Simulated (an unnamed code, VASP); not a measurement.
PtSe2 in VASP and in the unnamed code

```xyz
3
Lattice="3.7287 0.0000 0.0000 -1.8643 3.2291 0.0000 0.0000 0.0000 5.2772" Properties=species:S:1:pos:R:3 pbc="T T T"
Pt    0.0000    0.0000    0.0000
Se    0.0000    2.1527    1.2993
Se    1.8643    1.0764    3.9778
```

Alike in both runs: task single point; functional r2SCAN; k mesh 12 × 12 × 6; occupations fermi-dirac, width 0.02 eV; no spin polarisation.

```csv
,VASP,unnamed code
version,VASP 6.6.1,unnamed code
potentials or method,"VASP PAW PBE potentials, release 64 (Pt, Se)","plane waves, PAW"
plane-wave cutoff (eV),520,500
valence electrons in the cell,22,50
```

VASP gave:

* pressure (GPa): 1.4
* rms of the force components (eV/Å): 0.009

Task: Estimate the unnamed code's values.

Result: Pressure (GPa): 1.4; rms of the force components (eV/Å): 0.015.

VASP's potentials were made for PBE, not for r2SCAN. Atom by atom the forces differ by 0.006 eV/Å (rms over components). With one functional, cell and mesh, what is left measures potentials, basis and numerics. VASP's potentials hold 22 valence electrons a cell and the unnamed code's 50, so a difference there can come from the potentials and not from the codes.

Spin-orbit coupling is off throughout.

Run times:

|  | VASP | unnamed code |
| --- | --- | --- |
| wall time | not given | 15 s |
| run on | 1 core | 2 threads |
| processor | Intel Xeon Platinum 8124M (Skylake/Cascade Lake) | Arm Neoverse V1 |
| launch command | `mpirun -np 1 vasp_std > vasp.out` | `dft run input.yaml --threads 2 --pin off --max-ram 2211MiB --backend cpu --events-out ev --progress --plain --runs-dir out` |

Each run was timed once on a shared host, so it is rough. A run may also have computed things that aren't shown. The unnamed code was a development build.
